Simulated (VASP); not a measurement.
# Ga2AsP (R3m) in VASP: single point with LDA

Aim: the single point of Ga2AsP with LDA.

Everything below comes from runs of VASP 6.6.1. Logs are shortened: lines on timing, memory, paths and dates and some standing lists are left out, and cuts for length are marked.

## (1) The cell of the first run

The structure is trigonal, space group R3m (No. 160). Conventional cell: a = 3.926 Å, b = 3.926 Å, c = 38.465 Å, α = 90.00°, β = 90.00°, γ = 120.00°. Within 3.2 Å of Ga (site symmetry 3m) lie 3 P at 2.40 Å and 1 As at 2.40 Å. Ga (site symmetry 3m) has 4 P at 2.40 Å within 3.2 Å. Ga (site symmetry 3m) has 1 P at 2.40 Å and 3 As at 2.40 Å within 3.2 Å. Ga (site symmetry 3m) has 4 As at 2.40 Å within 3.2 Å. Within 3.2 Å of P (site symmetry 3m) lie 4 Ga at 2.40 Å. Within 3.2 Å of P (site symmetry 3m) lie 4 Ga at 2.40 Å. As (site symmetry 3m) has 4 Ga at 2.40 Å within 3.2 Å. As (site symmetry 3m) has 4 Ga at 2.40 Å within 3.2 Å.

## (2) Single point, LDA

The input, INCAR:

```
SYSTEM = Ga2AsP
ALGO = Normal
EDIFF = 1E-6
ENCUT = 500
GGA = CA
GGA_COMPAT = .False.
ISIF = 2
ISMEAR = 0
LASPH = .True.
LCHARG = .True.
LELF = .True.
LREAL = .False.
LVHAR = .True.
LWAVE = .False.
NBANDS = 46
NELM = 120
PREC = Accurate
SIGMA = 0.1
```

The input, KPOINTS:

```
k-points
0
Gamma
  6 6 6
  0 0 0
```

The input, POSCAR:

```
Ga2AsP
1.0
    0.0000000000      2.7760000000      2.7760000000
    2.7760000000      0.0000000000      2.7760000000
   11.1040000000     11.1040000000      0.0000000000
Ga P As
4 2 2
Direct
    0.0000000000      0.0000000000      0.0000000000
    0.0000000000      0.0000000000      0.2500000000
    0.0000000000      0.0000000000      0.5000000000
    0.0000000000      0.0000000000      0.7500000000
    0.2500000000      0.2500000000      0.0625000000
    0.2500000000      0.2500000000      0.3125000000
    0.2500000000      0.2500000000      0.5625000000
    0.2500000000      0.2500000000      0.8125000000
```

Potentials or basis: VASP PAW LDA potentials, release 64 (Ga_d, P, As).

The run is started by

```sh
> cat potpaw_LDA.64/Ga_d/POTCAR potpaw_LDA.64/P/POTCAR potpaw_LDA.64/As/POTCAR > POTCAR
> mpirun -np 1 vasp_std > vasp.out
```

OUTCAR:

```text
SYSTEM = Ga2AsP
   EDIFF = 1E-6
   ENCUT = 500
   GGA = CA
   ISIF = 2
   ISMEAR = 0
   LASPH = .True.
   LREAL = .False.
   NELM = 120
   PREC = Accurate

 ion  position               nearest neighbor table
   1  0.000  0.000  0.000-   5 2.40   8 2.40   5 2.40   5 2.40
   2  0.000  0.000  0.250-   5 2.40   6 2.40   6 2.40   6 2.40
   3  0.000  0.000  0.500-   6 2.40   7 2.40   7 2.40   7 2.40
   4  0.000  0.000  0.750-   7 2.40   8 2.40   8 2.40   8 2.40
   5  0.250  0.250  0.062-   1 2.40   1 2.40   1 2.40   2 2.40
   6  0.250  0.250  0.312-   2 2.40   2 2.40   2 2.40   3 2.40
   7  0.250  0.250  0.562-   3 2.40   3 2.40   3 2.40   4 2.40
   8  0.250  0.250  0.812-   4 2.40   4 2.40   1 2.40   4 2.40

  LATTYP: Found a trigonal (rhomboedric) cell.
 ALAT       =    13.0205941493
 COS(alpha) =     0.9545454545

  Lattice vectors:

 A1 = (   8.3280000000,   8.3280000000,  -5.5520000000)
 A2 = (   8.3280000000,   5.5520000000,  -8.3280000000)
 A3 = (   5.5520000000,   8.3280000000,  -8.3280000000)

Analysis of symmetry for initial positions (statically):
=====================================================================
 Subroutine PRICEL returns:
 Original cell was already a primitive cell.

 Routine SETGRP: Setting up the symmetry group for a
 trigonal (rhombohedral) supercell.

 Subroutine GETGRP returns: Found  6 space group operations
 (whereof  6 operations were pure point group operations)
 out of a pool of 12 trial point group operations.

The static configuration has the point symmetry C_3v.

Analysis of symmetry for dynamics (positions and initial velocities):
=====================================================================
 Subroutine PRICEL returns:
 Original cell was already a primitive cell.

 Routine SETGRP: Setting up the symmetry group for a
 trigonal (rhombohedral) supercell.

 Subroutine GETGRP returns: Found  6 space group operations
 (whereof  6 operations were pure point group operations)
 out of a pool of 12 trial point group operations.

The dynamic configuration has the point symmetry C_3v.

 Subroutine INISYM returns: Found  6 space group operations
 (whereof  6 operations are pure point group operations),
 and found     1 'primitive' translations

----------------------------------------------------------------------------------------

                                     Primitive cell

  volume of cell :     171.1388

  direct lattice vectors                    reciprocal lattice vectors
     0.000000000  2.776000000  2.776000000    -0.180115274  0.180115274  0.180115274
     2.776000000  0.000000000  2.776000000     0.180115274 -0.180115274  0.180115274
    11.104000000 11.104000000  0.000000000     0.045028818  0.045028818 -0.045028818

  length of vectors
     3.925856849  3.925856849 15.703427397     0.311968805  0.311968805  0.077992201

  position of ions in fractional coordinates (direct lattice)
     0.000000000  0.000000000  0.000000000
     0.000000000  0.000000000  0.250000000
     0.000000000  0.000000000  0.500000000
     0.000000000  0.000000000  0.750000000
     0.250000000  0.250000000  0.062500000
     0.250000000  0.250000000  0.312500000
     0.250000000  0.250000000  0.562500000
     0.250000000  0.250000000  0.812500000

  ion indices of the primitive-cell ions
   primitive index   ion index
                 1           1
                 2           2
                 3           3
                 4           4
                 5           5
                 6           6
                 7           7
                 8           8

----------------------------------------------------------------------------------------

 KPOINTS: k-points

Automatic generation of k-mesh.
 Grid dimensions read from file:
 generate k-points for:    6    6    6

 Generating k-lattice:

  Cartesian coordinates                     Fractional coordinates (reciprocal lattice)
    -0.030019212  0.030019212  0.030019212     0.166666667  0.000000000  0.000000000
     0.030019212 -0.030019212  0.030019212     0.000000000  0.166666667  0.000000000
     0.007504803  0.007504803 -0.007504803     0.000000000  0.000000000  0.166666667

  Length of vectors
     0.051994801  0.051994801  0.012998700

  Shift w.r.t. Gamma in fractional coordinates (k-lattice)
     0.000000000  0.000000000  0.000000000

 Subroutine IBZKPT returns following result:
 ===========================================

 Found     32 irreducible k-points:

 Following reciprocal coordinates:
            Coordinates               Weight
  0.000000  0.000000  0.000000      1.000000
  0.166667  0.000000  0.000000      6.000000
  0.333333  0.000000  0.000000      6.000000
  0.500000  0.000000  0.000000      3.000000
  0.166667  0.166667  0.000000      6.000000
  0.333333  0.166667  0.000000     12.000000
[... 16 lines left out ...]
  0.500000  0.333333  0.166667     12.000000
 -0.333333  0.333333  0.166667      6.000000
 [... further k-points ...]
   k-points           NKPTS =     32   k-points in BZ     NKDIM =     32   number of bands    NBANDS=     46
   number of dos      NEDOS =    301   number of ions     NIONS =      8
   total plane-waves  NPLWV = 108000
   dimension x,y,z NGX =    30 NGY =   30 NGZ =  120
   dimension x,y,z NGXF=    60 NGYF=   60 NGZF=  240
   ions per type =               4   2   2
   NGX,Y,Z   is equivalent  to a cutoff of  12.70, 12.70, 12.70 a.u.
   NGXF,Y,Z  is equivalent  to a cutoff of  25.41, 25.41, 25.41 a.u.
 SYSTEM =  Ga2AsP
   PREC   = accura    normal or accurate (medium, high low for compatibility)
   ISTART =      0    job   : 0-new  1-cont  2-samecut
   ICHARG =      2    charge: 1-file 2-atom 10-const
   ISPIN  =      1    spin polarized calculation?
   LNONCOLLINEAR =      F non collinear calculations
   LSORBIT =      F    spin-orbit coupling
   LASPH  =      T    aspherical Exc in radial PAW
   ENCUT  =  500.0 eV  36.75 Ry    6.06 a.u.   7.16  7.16 28.63*2*pi/ulx,y,z
   NELM   =    120;   NELMIN=  2; NELMDL= -5     # of ELM steps
   EDIFF  = 0.1E-05   stopping-criterion for ELM
   LREAL  =      F    real-space projection
   EDIFFG = 0.1E-04   stopping-criterion for IOM
   NSW    =      0    number of steps for IOM
   IBRION =     -1    ionic relax: 0-MD 1-quasi-New 2-CG
   NFREE  =      0    steps in history (QN), initial steepest desc. (CG)
   ISIF   =      2    stress and relaxation
   ISYM   =      2    0-nonsym 1-usesym 2-fastsym
   POTIM  = 0.5000    time-step for ionic-motion
   TEBEG  =    0.0;   TEEND  =   0.0 temperature during run
   PSTRESS=    0.0 pullay stress
   NELECT =      72.0000    total number of electrons
   NUPDOWN=      -1.0000    fix difference up-down
   EMIN   =  10.00;   EMAX   =-10.00  energy-range for DOS
   EFERMI =   0.00;   METHOD = LEGACY
   ISMEAR =     0;   SIGMA  =   0.10  broadening in eV -4-tet -1-fermi 0-gaus
   EFERMI_NEDOS =   21; number of points for ismear=-14 and -15
   IALGO  =     38    algorithm
   IMIX   =      4    mixing-type and parameters
     AMIX     =   0.40;   BMIX     =  1.00
     AMIX_MAG =   1.60;   BMIX_MAG =  1.00
  volume/ion in A,a.u.               =      21.39       144.36
  Fermi-wavevector in a.u.,A,eV,Ry     =   1.226694  2.318115 20.473747  1.504778
  Thomas-Fermi vector in A             =   2.361685
   LORBIT       =      0    0 simple, 1 ext, 2 COOP (PROOUT), +10 PAW based schemes
   GGA     = CA    functional components
   LHFCALC =     F    Hartree Fock is set to
   AEXX    =    0.0000 exact exchange contribution
   IVDW    =     0    specifies the selected vdW correction
   LEPSILON=     F    determine dielectric tensor
   LRPA    =     F    only Hartree local field effects (RPA)
 non-spin polarized calculation
 Gauss-broadening in eV      SIGMA  =   0.10
  energy-cutoff  :      500.00
  volume of cell :      171.14
 maximum number of plane-waves:      4371
 NGX is ok and might be reduce to    30
   NGX = 15   NGY = 15   NGZ = 57

 number of electron      72.0000050 magnetization

 Free energy of the ion-electron system (eV)
  ---------------------------------------------------
  ext. energy  EPLUGINS =         0.00000000
  ---------------------------------------------------
  free energy    TOTEN  =       -39.97657500 eV

  energy without entropy =      -39.97657500  energy(sigma->0) =      -39.97657500

 E-fermi :   4.5743     XC(G=0): -10.0366

 val. band max:        4.1649866172   @ k =   0.0000   0.0000   0.0000
 cond. band min:       5.1110100608   @ k =   0.0000   0.0000   0.0000
 fundamental gap:      0.9460234436
 Fermi energy:         4.5742834201

 k-point     1 :       0.0000    0.0000    0.0000
  band No.  band energies     occupation
      1     -10.8346      2.00000
      2     -10.7589      2.00000
      3     -10.7589      2.00000
      4     -10.7428      2.00000
      5     -10.7103      2.00000
      6     -10.7103      2.00000
[... 38 lines left out ...]
     45       8.6406      0.00000
     46       8.7644      0.00000

 k-point     2 :       0.1667    0.0000    0.0000
  band No.  band energies     occupation
      1     -10.8418      2.00000
      2     -10.7877      2.00000
      3     -10.7509      2.00000
      4     -10.7357      2.00000
      5     -10.7096      2.00000
      6     -10.7019      2.00000
[... 38 lines left out ...]
     45       8.8244      0.00000
     46       9.0943      0.00000

 k-point     3 :       0.3333    0.0000    0.0000
  band No.  band energies     occupation
      1     -10.8622      2.00000
      2     -10.8254      2.00000
      3     -10.7371      2.00000
      4     -10.7310      2.00000
      5     -10.7087      2.00000
      6     -10.7048      2.00000
[... 38 lines left out ...]
     45       9.6600      0.00000
     46      10.3857      0.00000

 k-point     4 :       0.5000    0.0000    0.0000
  band No.  band energies     occupation
      1     -10.8743      2.00000
      2     -10.8409      2.00000
      3     -10.7318      2.00000
      4     -10.7300      2.00000
      5     -10.7156      2.00000
      6     -10.7072      2.00000
[... 920 lines left out ...]
     45       9.1629      0.00000
     46       9.4072      0.00000

 k-point    23 :       0.5000    0.3333    0.1667
  band No.  band energies     occupation
      1     -10.8681      2.00000
      2     -10.8397      2.00000
      3     -10.7351      2.00000
      4     -10.7252      2.00000
      5     -10.7111      2.00000
      6     -10.7066      2.00000
[... 38 lines left out ...]
     45       9.7588      0.00000
     46      10.1744      0.00000

 k-point    24 :      -0.3333    0.3333    0.1667
  band No.  band energies     occupation
      1     -10.8674      2.00000
      2     -10.8460      2.00000
      3     -10.7365      2.00000
      4     -10.7147      2.00000
      5     -10.7140      2.00000
      6     -10.7076      2.00000
[... 38 lines left out ...]
     45      10.2920      0.00000
     46      10.5591      0.00000

 [... further k-points ...]
[... 5 lines left out ...]
  --------------------------------------------------------------------------------------
  -------------------------------------------------------------------------------------
  Total       -2.1333192     -2.1333192     -2.1333192     -0.0695255      0.0695255      0.0695255
  in kB      -19.9718391    -19.9718391    -19.9718391     -0.6508877      0.6508877      0.6508877
  external PRESSURE =     -19.9718391 kB  Pullay stress =       0.0000000 kB

 VOLUME and BASIS-vectors are now :
 -----------------------------------------------------------------------------
  energy-cutoff  :      500.00
  volume of cell :      171.14
      direct lattice vectors                 reciprocal lattice vectors
     0.000000000  2.776000000  2.776000000    -0.180115274  0.180115274  0.180115274
     2.776000000  0.000000000  2.776000000     0.180115274 -0.180115274  0.180115274
    11.104000000 11.104000000  0.000000000     0.045028818  0.045028818 -0.045028818

 POSITION                                       TOTAL-FORCE (eV/Angst)
 -----------------------------------------------------------------------------------
      0.00000      0.00000      0.00000         0.366120      0.366120     -0.366120
      2.77600      2.77600      0.00000        -0.005196     -0.005196      0.005196
      5.55200      5.55200      0.00000        -0.361218     -0.361218      0.361218
      8.32800      8.32800      0.00000         0.008872      0.008872     -0.008872
      1.38800      1.38800      1.38800         0.032746      0.032746     -0.032746
      4.16400      4.16400      1.38800        -0.012673     -0.012673      0.012673
      6.94000      6.94000      1.38800        -0.041138     -0.041138      0.041138
      9.71600      9.71600      1.38800         0.012486      0.012486     -0.012486
 -----------------------------------------------------------------------------------
    total drift:                                0.000022      0.000022     -0.000025

  FREE ENERGIE OF THE ION-ELECTRON SYSTEM (eV)
  ---------------------------------------------------
  free  energy   TOTEN  =       -39.9765750015 eV

  energy  without entropy=      -39.9765750015  energy(sigma->0) =      -39.97657500
```

Wall time 6.5 min (1 thread of Oxide Virtual Turin-like, shared host); peak memory 0.34 GiB.

Results:

- Free energy: -39.9766 eV
- Pressure: -2.0 GPa
- Largest force: 0.634 eV/Å
- Band gap on the k mesh: 0.95 eV

Forces on the atoms (eV/Å):
```
Ga   0.366  0.366 -0.366
Ga  -0.005 -0.005  0.005
Ga  -0.361 -0.361  0.361
Ga   0.009  0.009 -0.009
P    0.033  0.033 -0.033
P   -0.013 -0.013  0.013
As  -0.041 -0.041  0.041
As   0.012  0.012 -0.012
```

A k mesh can miss the band edges.
